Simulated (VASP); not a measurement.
Be2SeO4: single point with PBE

Be2SeO4:

```
Be Se O
1.0
     5.06314    0.00000    0.00000
     0.00000    5.06314    0.00000
     0.00000    0.00000    2.57882
Be Se O
2 1 4
Direct
  0.00000 0.50000 0.50000
  0.50000 0.00000 0.50000
  0.00000 0.00000 0.00000
  0.25141 0.25141 0.00000
  0.74859 0.25141 0.00000
  0.74859 0.74859 0.00000
  0.25141 0.74859 0.00000
```

The cell was generated, and may not be a known phase.

```json
{
 "Program": "VASP 6.6.1",
 "Task": "single point",
 "Functional": "PBE",
 "Potentials or basis": "VASP PAW PBE potentials, release 64 (Be, Se, O)",
 "Cutoff": "600 eV",
 "k mesh": "3 × 3 × 4",
 "Occupations": "gaussian, width 0.15 eV",
 "Spin": "no spin polarisation",
 "Dipole correction": "no",
 "Further INCAR settings": "ALGO = Normal; EDIFF = 1e-06; NBANDS = 26"
}
```

```json
{
 "Pressure": "0.1 GPa",
 "Largest force": "0.132 eV/Å",
 "Band gap on the k mesh": "0.98 eV (least direct gap 1.80 eV)"
}
```

Forces in eV/Å, atoms in the order of the input:
```
Be   0.000  0.000  0.000
Be   0.000  0.000  0.000
Se   0.000  0.000  0.000
O    0.094  0.094  0.000
O   -0.094  0.094  0.000
O   -0.094 -0.094  0.000
O    0.094 -0.094  0.000
```

Stress tensor (GPa, compression positive):
```
 0.52  0.00  0.00
 0.00  0.52  0.00
 0.00  0.00 -0.79
```

Levels at points of the mesh, in eV from the valence-band top:
| k point | band 15 | band 16 | band 17 | band 18 | band 19 | band 20 |
| --- | --- | --- | --- | --- | --- | --- |
| (0.00, 0.00, 0.00) | -1.22 | -1.22 | -0.65 | 1.44 | 4.35 | 4.35 |
| (0.00, 0.00, 0.50) | -1.96 | -1.66 | -0.81 | 0.98 | 2.86 | 2.94 |

Run time: 23 s on 1 thread of AMD EPYC (Zen 3) (shared host), peak memory 0.16 GiB.

Caveat: the k points lie up to 0.61 Å⁻¹ apart. A k mesh can miss the band edges.
